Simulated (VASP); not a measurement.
# Ga (I4/mmm) in VASP: notebook, part 2 of 2

VASP 6.6.1.

## Step 3: Single point, PBEsol (strain -0.0100 x Voigt [0, 0, 1, 0, 0, 0])

Input file INCAR:

```
SYSTEM = Ga
PREC = Accurate ; ENCUT = 520
EDIFF = 1E-6 ; ISMEAR = 0
SIGMA = 0.15 ; LREAL = .FALSE.
LASPH = .TRUE. ; NELM = 60
ALGO = Fast ; ISIF = 2
LWAVE = .FALSE. ; LCHARG = .FALSE.
GGA = PS ; NBANDS = 12
```

Input file KPOINTS:

```
Automatic mesh
0
G
  24 24 24
  0 0 0
```

Input file POSCAR:

```
Ga
1.0
   -1.4040000000      1.4040000000      2.2067100000
    1.4040000000     -1.4040000000      2.2067100000
    1.4040000000      1.4040000000     -2.2067100000
Ga
1
Direct
    0.0000000000      0.0000000000      0.0000000000
```

Potentials or basis: VASP PAW PBE potentials, release 64 (Ga_d).

The run is started by

```sh
cat potpaw_PBE.64/Ga_d/POTCAR > POTCAR
mpirun -np 1 vasp_std > vasp.out
```

OUTCAR:

```text
SYSTEM = Ga
   PREC = Accurate
   ENCUT = 520
   EDIFF = 1E-6
   ISMEAR = 0
   LREAL = .FALSE.
   LASPH = .TRUE.
   NELM = 60
   ISIF = 2
   GGA = PS

 ion  position               nearest neighbor table
   1  0.000  0.000  0.000-

  LATTYP: Found a body centered tetragonal cell.
 ALAT       =     2.8080000000
 C/A-ratio  =     1.5717307692

  Lattice vectors:

 A1 = (  -1.4040000000,   1.4040000000,   2.2067100000)
 A2 = (   1.4040000000,  -1.4040000000,   2.2067100000)
 A3 = (   1.4040000000,   1.4040000000,  -2.2067100000)

Analysis of symmetry for initial positions (statically):
=====================================================================
 Subroutine PRICEL returns:
 Original cell was already a primitive cell.

 Routine SETGRP: Setting up the symmetry group for a
 body centered tetragonal supercell.

 Subroutine GETGRP returns: Found 16 space group operations
 (whereof 16 operations were pure point group operations)
 out of a pool of 16 trial point group operations.

The static configuration has the point symmetry D_4h.

Analysis of symmetry for dynamics (positions and initial velocities):
=====================================================================
 Subroutine PRICEL returns:
 Original cell was already a primitive cell.

 Routine SETGRP: Setting up the symmetry group for a
 body centered tetragonal supercell.

 Subroutine GETGRP returns: Found 16 space group operations
 (whereof 16 operations were pure point group operations)
 out of a pool of 16 trial point group operations.

The dynamic configuration has the point symmetry D_4h.

 Subroutine INISYM returns: Found 16 space group operations
 (whereof 16 operations are pure point group operations),
 and found     1 'primitive' translations

----------------------------------------------------------------------------------------

                                     Primitive cell

  volume of cell :      17.3996

  direct lattice vectors                    reciprocal lattice vectors
    -1.404000000  1.404000000  2.206710000     0.000000000  0.356125356  0.226581653
     1.404000000 -1.404000000  2.206710000     0.356125356  0.000000000  0.226581653
     1.404000000  1.404000000 -2.206710000     0.356125356  0.356125356  0.000000000

  length of vectors
     2.968501478  2.968501478  2.968501478     0.422095386  0.422095386  0.503637309

  position of ions in fractional coordinates (direct lattice)
     0.000000000  0.000000000  0.000000000

  ion indices of the primitive-cell ions
   primitive index   ion index
                 1           1

----------------------------------------------------------------------------------------

 KPOINTS: Automatic mesh

Automatic generation of k-mesh.
 Grid dimensions read from file:
 generate k-points for:   24   24   24

 Generating k-lattice:

  Cartesian coordinates                     Fractional coordinates (reciprocal lattice)
     0.000000000  0.014838557  0.009440902     0.041666667 -0.000000000  0.000000000
     0.014838557  0.000000000  0.009440902    -0.000000000  0.041666667  0.000000000
     0.014838557  0.014838557  0.000000000     0.000000000  0.000000000  0.041666667

  Length of vectors
     0.017587308  0.017587308  0.020984888

  Shift w.r.t. Gamma in fractional coordinates (k-lattice)
     0.000000000  0.000000000  0.000000000

 Subroutine IBZKPT returns following result:
 ===========================================

 Found   1063 irreducible k-points:

 Following reciprocal coordinates:
            Coordinates               Weight
  0.000000  0.000000  0.000000      1.000000
  0.041667 -0.000000  0.000000      8.000000
  0.083333  0.000000  0.000000      8.000000
  0.125000  0.000000  0.000000      8.000000
  0.166667 -0.000000  0.000000      8.000000
  0.208333  0.000000  0.000000      8.000000
[... 16 lines left out ...]
  0.416667  0.041667  0.000000     16.000000
  0.458333  0.041667  0.000000     16.000000
 [... further k-points ...]
   k-points           NKPTS =   1063   k-points in BZ     NKDIM =   1063   number of bands    NBANDS=     12
   number of dos      NEDOS =    301   number of ions     NIONS =      1
   total plane-waves  NPLWV =  13824
   dimension x,y,z NGX =    24 NGY =   24 NGZ =   24
   dimension x,y,z NGXF=    48 NGYF=   48 NGZF=   48
   ions per type =               1
   NGX,Y,Z   is equivalent  to a cutoff of  13.44, 13.44, 13.44 a.u.
   NGXF,Y,Z  is equivalent  to a cutoff of  26.88, 26.88, 26.88 a.u.
 SYSTEM =  Ga
   PREC   = accura    normal or accurate (medium, high low for compatibility)
   ISTART =      0    job   : 0-new  1-cont  2-samecut
   ICHARG =      2    charge: 1-file 2-atom 10-const
   ISPIN  =      1    spin polarized calculation?
   LNONCOLLINEAR =      F non collinear calculations
   LSORBIT =      F    spin-orbit coupling
   LASPH  =      T    aspherical Exc in radial PAW
   ENCUT  =  520.0 eV  38.22 Ry    6.18 a.u.   5.52  5.52  5.52*2*pi/ulx,y,z
   NELM   =     60;   NELMIN=  2; NELMDL= -5     # of ELM steps
   EDIFF  = 0.1E-05   stopping-criterion for ELM
   LREAL  =      F    real-space projection
   EDIFFG = 0.1E-04   stopping-criterion for IOM
   NSW    =      0    number of steps for IOM
   IBRION =     -1    ionic relax: 0-MD 1-quasi-New 2-CG
   NFREE  =      0    steps in history (QN), initial steepest desc. (CG)
   ISIF   =      2    stress and relaxation
   ISYM   =      2    0-nonsym 1-usesym 2-fastsym
   POTIM  = 0.5000    time-step for ionic-motion
   TEBEG  =    0.0;   TEEND  =   0.0 temperature during run
   PSTRESS=    0.0 pullay stress
   NELECT =      13.0000    total number of electrons
   NUPDOWN=      -1.0000    fix difference up-down
   EMIN   =  10.00;   EMAX   =-10.00  energy-range for DOS
   EFERMI =   0.00;   METHOD = LEGACY
   ISMEAR =     0;   SIGMA  =   0.15  broadening in eV -4-tet -1-fermi 0-gaus
   EFERMI_NEDOS =   21; number of points for ismear=-14 and -15
   IALGO  =     68    algorithm
   IMIX   =      4    mixing-type and parameters
     AMIX     =   0.40;   BMIX     =  1.00
     AMIX_MAG =   1.60;   BMIX_MAG =  1.00
  volume/ion in A,a.u.               =      17.40       117.42
  Fermi-wavevector in a.u.,A,eV,Ry     =   1.485512  2.807210 30.024595  2.206746
  Thomas-Fermi vector in A             =   2.598914
   LORBIT       =      0    0 simple, 1 ext, 2 COOP (PROOUT), +10 PAW based schemes
   GGA     = PS    functional components
   LHFCALC =     F    Hartree Fock is set to
   AEXX    =    0.0000 exact exchange contribution
   IVDW    =     0    specifies the selected vdW correction
   LEPSILON=     F    determine dielectric tensor
   LRPA    =     F    only Hartree local field effects (RPA)
 non-spin polarized calculation
 RMM-DIIS sequential band-by-band and
 Gauss-broadening in eV      SIGMA  =   0.15
  energy-cutoff  :      520.00
  volume of cell :       17.40
 maximum number of plane-waves:       481
 NGX is ok and might be reduce to    24

 number of electron      12.9999996 magnetization

 Free energy of the ion-electron system (eV)
  ---------------------------------------------------
  ext. energy  EPLUGINS =         0.00000000
  ---------------------------------------------------
  free energy    TOTEN  =        -3.33570957 eV

  energy without entropy =       -3.33112106  energy(sigma->0) =       -3.33341531

 E-fermi :   6.1850     XC(G=0): -11.5627

 val. band max:        6.1830474553   @ k =  -0.3333   0.4167   0.1250
 cond. band min:       6.1851593246   @ k =  -0.2083   0.2917   0.2083
 fundamental gap:      0.0021118693
 Fermi energy:         6.1849610168

 k-point     1 :       0.0000    0.0000    0.0000
  band No.  band energies     occupation
      1      -8.8227      2.00000
      2      -8.6993      2.00000
      3      -8.6993      2.00000
      4      -8.6629      2.00000
      5      -8.5319      2.00000
      6      -5.5138      2.00000
      7      19.2974      0.00000
      8      19.2974      0.00000
      9      19.3768      0.00000
     10      22.6424      0.00000
     11      22.7650      0.00000
     12      23.3334      0.00000
[... 331 lines left out ...]
 k-point    24 :       0.4583    0.0417    0.0000
  band No.  band energies     occupation
      1      -8.8467      2.00000
      2      -8.7866      2.00000
      3      -8.6843      2.00000
      4      -8.4916      2.00000
      5      -8.4532      2.00000
      6       0.6865      2.00000
      7       2.4636      2.00000
      8      15.0442      0.00000
      9      17.4846      0.00000
     10      19.4785      0.00000
     11      20.9110      0.00000
     12      23.3138      0.00000

 [... further k-points ...]

------------------------ aborting loop because EDIFF is reached ----------------------------------------

  FORCE on cell =-STRESS in cart. coord.  units (eV):
  Direction    XX          YY          ZZ          XY          YZ          ZX
  --------------------------------------------------------------------------------------
  -------------------------------------------------------------------------------------
  Total        0.1420583      0.1420583      0.1127046      0.0000000      0.0000000      0.0000000
  in kB       13.0809025     13.0809025     10.3779794      0.0000000      0.0000000      0.0000000
  external PRESSURE =      12.1799281 kB  Pullay stress =       0.0000000 kB

 VOLUME and BASIS-vectors are now :
 -----------------------------------------------------------------------------
  energy-cutoff  :      520.00
  volume of cell :       17.40
      direct lattice vectors                 reciprocal lattice vectors
    -1.404000000  1.404000000  2.206710000     0.000000000  0.356125356  0.226581653
     1.404000000 -1.404000000  2.206710000     0.356125356  0.000000000  0.226581653
     1.404000000  1.404000000 -2.206710000     0.356125356  0.356125356  0.000000000

 POSITION                                       TOTAL-FORCE (eV/Angst)
 -----------------------------------------------------------------------------------
      0.00000      0.00000      0.00000        -0.000000      0.000000      0.000000
 -----------------------------------------------------------------------------------
    total drift:                                0.000000      0.000000      0.000000

  FREE ENERGIE OF THE ION-ELECTRON SYSTEM (eV)
  ---------------------------------------------------
  free  energy   TOTEN  =        -3.3357095732 eV

  energy  without entropy=       -3.3311210561  energy(sigma->0) =       -3.33341531
```

stdout:

```text
POSCAR found type information on POSCAR Ga
 POSCAR found :  1 types and       1 ions
 scaLAPACK will be used
 -----------------------------------------------------------------------------
|                                                                             |
|                                                                             |
|     You enforced a specific xc type in the INCAR file but a different       |
|     I HOPE YOU KNOW WHAT YOU ARE DOING!                                     |
|                                                                             |
 -----------------------------------------------------------------------------

 LDA part: xc-table for (Slater+PW92), standard interpolation
 POSCAR, INCAR and KPOINTS ok, starting setup
 FFT: planning ... GRIDC
 FFT: planning ... GRID_SOFT
 FFT: planning ... GRID
 WAVECAR not read
 entering main loop
WARNING in EDDRMM: call to ZHEGV failed, returncode =   8  4     11
WARNING in EDDRMM: call to ZHEGV failed, returncode =   6  3      9
```

It took 2.2 min on 1 thread of Intel Xeon Platinum 8259CL at 2.50GHz (Skylake/Cascade Lake), shared host; peak memory 0.32 GiB.

Results:

```
Free energy            : -3.3357 eV
Pressure               : 1.2 GPa
Band gap on the k mesh : zero (an odd number of electrons rules out a gap without spin polarisation)
```

Caveat: the cell differs from its parent crystal (strain -0.0100 x Voigt [0, 0, 1, 0, 0, 0]); the PAW data sets were made with another functional, which shifts forces and pressure a little.
